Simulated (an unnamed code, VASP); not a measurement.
# AlNi3: VASP beside the unnamed code

Contents of INCAR:

```
SYSTEM = AlNi3
ALGO     = Normal         ! electronic algorithm
EDIFF    = 1E-6           ! SCF threshold, eV
EDIFFG   = -0.01          ! ionic threshold
ENCUT    = 600            ! plane-wave cutoff, eV
GGA      = PS             ! functional
IBRION   = 2              ! ionic algorithm
ISIF     = 3              ! what is computed and relaxed
ISMEAR   = -1             ! smearing method
ISPIN    = 2              ! spin polarisation
IVDW     = 12             ! dispersion correction
LASPH    = .TRUE.         ! aspherical terms in the spheres
LCHARG   = .FALSE.        ! write CHGCAR
LMAXMIX  = 4              ! l up to which the mixer works
LORBIT   = 11             ! projections on sites
LREAL    = .FALSE.        ! projectors in reciprocal space
LWAVE    = .FALSE.        ! write WAVECAR
MAGMOM   = 1 1 1 0        ! initial moments
NELM     = 150            ! most SCF steps
NSW      = 60             ! ionic steps
PREC     = Accurate       ! precision mode
SIGMA    = 0.05           ! smearing width, eV
```

File KPOINTS:

```
k-points
0
G
  8 8 8
  0 0 0
```

The input POSCAR:

```
AlNi3
1.0
    3.5230547267      0.0000000000      0.0000000000
    0.0000000000      3.5230547267      0.0000000000
    0.0000000000      0.0000000000      3.5230547267
Ni Al
3 1
Direct
    0.5000000000      0.5000000000      0.0000000000
    0.5000000000      0.0000000000      0.5000000000
    0.0000000000      0.5000000000      0.5000000000
    0.0000000000      0.0000000000      0.0000000000
```

File input.yaml:

```yaml
crystal:
  lattice:
    - [3.5230547267, 0.0, 0.0]
    - [0.0, 3.5230547267, 0.0]
    - [0.0, 0.0, 3.5230547267]
  atoms:
    - { symbol: Ni, position: [0.5, 0.5, 0.0], spin: 1.0 }
    - { symbol: Ni, position: [0.5, 0.0, 0.5], spin: 1.0 }
    - { symbol: Ni, position: [0.0, 0.5, 0.5], spin: 1.0 }
    - { symbol: Al, position: [0.0, 0.0, 0.0] }
hamiltonian:
  xc: pbesol
  pseudopotentials: { kind: paw }
  dispersion: d3bj
magnetization:
  spin_polarized: true
kpoints:
  mp_grid: { grid: [8, 8, 8] }
scf:
  occupations: { method: fermi_dirac, width: 0.05 }
output:
  forces: true
  stress: true
relax:
  f_tol: 0.01
  max_steps: 40
  cell: { stress_tol: 0.05 }
```

Alike in both runs: task relaxation of cell and atoms; functional PBEsol; dispersion D3(BJ); k mesh 8 × 8 × 8; occupations fermi-dirac, width 0.05 eV; collinear spin.

```csv
,VASP,unnamed code
version,VASP 6.6.1,unnamed code
potentials or method,"VASP PAW PBE potentials, release 64 (Ni, Al)",unnamed-code PAW
plane-wave cutoff (eV),600,420
valence electrons in the cell,33,57
```

The unnamed code gave:

| Quantity | Value |
| --- | --- |
| net moment per atom (μB) | 0.15 |
| size of the moment on the site where the two differ most (μB) | 0.23 |
| relaxed volume (Å³/atom) | 10.56 |
| relaxed length of the cell vector where the two differ most in proportion (Å) | 3.483 |

Question: What did VASP give for the same quantities?

Answer: net moment per atom (μB): 0.15; size of the moment on the site where the two differ most (μB): 0.20; relaxed volume (Å³/atom): 10.56; relaxed length of the cell vector where the two differ most in proportion (Å): 3.483.

VASP's potentials were made for PBE, not for PBEsol. Site moments also hang on the region over which each program counts them. VASP's potentials hold 33 valence electrons a cell and the unnamed code's 57, so a difference there can come from the potentials and not from the codes.

Noted on the unnamed code's run: the plane-wave basis is chosen anew once the cell has moved, so the energies of steps on either side of that aren't comparable.

Cost of the runs:

- unnamed code: 20 s of wall time on 2 threads of an Intel Xeon Platinum 8259CL (Skylake/Cascade Lake), started by `dft run input.yaml --threads 2 --pin off --max-ram 5632MiB --backend cpu --events-out ev --progress --plain --runs-dir out`.

Each run was timed once on a shared host, so it is rough. The unnamed code's time covers its whole relaxation, of 5 steps. The unnamed code was a development build. These times show the scale of the cost.
